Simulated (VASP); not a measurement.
A run of VASP 6.6.1:

The input INCAR:

```
ALGO     = Normal         # electronic algorithm
EDIFF    = 1E-6           # SCF threshold, eV
ENCUT    = 520            # plane-wave cutoff, eV
GGA      = PE             # functional
ISIF     = 2              # what is computed and relaxed
ISMEAR   = 0              # smearing method
LASPH    = True           # aspherical terms in the spheres
LCHARG   = False          # write CHGCAR
LREAL    = False          # projectors in reciprocal space
LWAVE    = False          # write WAVECAR
NBANDS   = 72             # bands
NELM     = 100            # most SCF steps
PREC     = Accurate       # precision mode
SIGMA    = 0.2            # smearing width, eV
```

The input KPOINTS:

```
k-points
0
Gamma
  6 6 6
```

POSCAR

```
TiGe6Mo2
1.0
    0.0000000000     -3.3373420000      0.0000000000
    3.3373420000      0.0000000000      0.0000000000
   -1.6686710000      1.6686710000     12.6352511000
Ti Ge Mo
1 6 2
Direct
    0.5000000000      0.5000000000      0.0000000000
    0.0559270000      0.0559270000      0.1118540000
    0.7206580000      0.7206580000      0.4413160000
    0.3863350000      0.3863350000      0.7726700000
    0.9440730000      0.9440730000      0.8881460000
    0.6136650000      0.6136650000      0.2273300000
    0.2793420000      0.2793420000      0.5586840000
    0.8318900000      0.8318900000      0.6637800000
    0.1681100000      0.1681100000      0.3362200000
```

Potentials or basis: VASP PAW PBE potentials, release 64 (Ti_sv, Ge_d, Mo_sv).

Launch:

```sh
$ cat potpaw_PBE.64/Ti_sv/POTCAR potpaw_PBE.64/Ge_d/POTCAR potpaw_PBE.64/Mo_sv/POTCAR > POTCAR
$ mpirun -np 1 vasp_std > vasp.out
```

Hardware: 1 thread of Intel(R) Xeon(R) Platinum 8259CL CPU @ 2.50GHz (Skylake/Cascade Lake) (shared host).

Question: How long does it take, and how much memory?

Answer: Wall time 8.4 min on 1 thread of Intel(R) Xeon(R) Platinum 8259CL CPU @ 2.50GHz (Skylake/Cascade Lake), on a shared host, peak memory 0.41 GiB. Counts: scf iterations 16, k points 30.
